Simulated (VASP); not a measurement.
Write the native input for VASP 6.6.1 that does the following.

```
Task                   : relaxation of cell and atoms
Functional             : PBE
Potentials or basis    : VASP PAW PBE potentials, release 64 (Tb_3, Ga_d, O), 4f in core
Cutoff                 : 600 eV
k mesh                 : 10 × 10 × 4
Occupations            : gaussian, width 0.1 eV
Spin                   : no spin polarisation
Dipole correction      : no
Further INCAR settings : ALGO = Normal; EDIFF = 1e-07; IBRION = 2; EDIFFG = -0.01; NSW = 100; ISIF = 3
```

The structure of TbGa2O3 lies in POSCAR:

```
TbGa2O3
1.0
    3.2019695775      0.0000000000      0.0000000000
    0.0000000000      3.2019695775      0.0000000000
    0.0000000000      0.0000000000      8.3861637183
Tb Ga O
1 2 3
Direct
    0.5000000000      0.5000000000      0.5000000000
    0.0000000000      0.0000000000      0.1558966624
    0.0000000000      0.0000000000      0.8441033376
    0.5000000000      0.5000000000      0.2228473316
    0.5000000000      0.5000000000      0.7771526684
    0.0000000000      0.0000000000      0.5000000000
```

The cell was generated, and may not be a known phase.

These files were run (other wordings do the same):

INCAR

```
SYSTEM = TbGa2O3
PREC = Accurate ; ENCUT = 600
EDIFF = 1E-7 ; ISMEAR = 0
SIGMA = 0.1 ; LREAL = .FALSE.
LASPH = .TRUE. ; NELM = 200
ALGO = Normal ; ISIF = 3
LWAVE = .FALSE. ; LCHARG = .FALSE.
GGA = PE ; IBRION = 2
NSW = 100 ; EDIFFG = -0.01
GGA_COMPAT = .FALSE. ; NELMIN = 4
LMAXMIX = 6
```

KPOINTS

```
regular mesh
0
G
  10 10 4
  0 0 0
```

Potentials or basis: VASP PAW PBE potentials, release 64 (Tb_3, Ga_d, O), 4f in core.

Run with:

```bash
$ cat potpaw_PBE.64/Tb_3/POTCAR potpaw_PBE.64/Ga_d/POTCAR potpaw_PBE.64/O/POTCAR > POTCAR
$ mpirun -np 1 vasp_std > vasp.out
```

It gave:

```yaml
Relaxed_volume: 14.38 Å³/atom
Relaxed_cell: a = 3.208 Å, b = 3.208 Å, c = 8.383 Å, α = 90.00°, β = 90.00°, γ = 90.00°
Space_group_after_relaxing_to_0.1_Å: P4/mmm (No. 123)
Energy_gained_by_relaxing: 0.2 meV/atom
Ionic_steps: 6
Pressure_after_relaxing: 0.1 GPa
Largest_force_after_relaxing: 0.005 eV/Å
Band_gap_on_the_k_mesh: zero (an odd number of electrons rules out a gap without spin polarisation)
```

Caveat: spin-orbit coupling is left out, which moves the levels of the heavy elements; the 4f electrons are frozen in the core, so they carry no moment and show no levels; an odd number of electrons without spin polarisation forces a metal; a magnetic or distorted state may lie lower; the run has no spin polarisation.

Run time: 17 min on 1 thread of AMD EPYC 7R43 64-Core Processor (Zen 3), with other jobs on the host, peak memory 0.32 GiB.
